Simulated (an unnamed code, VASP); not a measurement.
**Two plane-wave programs on LuScN2**

```
Sc N Lu
1.0
     3.23954    0.00000    0.00000
     0.00000    3.23954    0.00000
     0.00000    0.00000    4.57217
Sc N Lu
1 2 1
Direct
  0.00000 0.00000 0.00000
  0.00000 0.00000 0.50000
  0.50000 0.50000 0.00000
  0.50000 0.50000 0.50000
```

Alike in both runs: task single point; functional r2SCAN; k mesh 6 × 6 × 4; occupations fermi-dirac, width 0.02 eV; no spin polarisation.

|  | VASP | unnamed code |
| --- | --- | --- |
| version | VASP 6.6.1 | unnamed code |
| potentials or method | VASP PAW PBE potentials, release 64 (Sc_sv, N, Lu) | plane waves, PAW |
| plane-wave cutoff (eV) | 520 | 500 |
| valence electrons in the cell | 46 | 46 |

|  | VASP | unnamed code | unnamed code less VASP |
| --- | --- | --- | --- |
| pressure (GPa) | 8.3 | 6.3 | -2.00 |

VASP's potentials were made for PBE, not for r2SCAN.

Spin-orbit coupling is off throughout.

Cost of the runs:

- unnamed code: 3.9 s of wall time on 2 threads of an Arm Neoverse V1, started by `dft run input.yaml --threads 2 --pin off --max-ram 2764MiB --backend cpu --events-out ev --progress --plain --runs-dir out`.

Each run was timed once on a host shared with other jobs, which can slow it. A run may also have computed things that aren't shown. The unnamed code was a development build. These times show the scale of the cost.
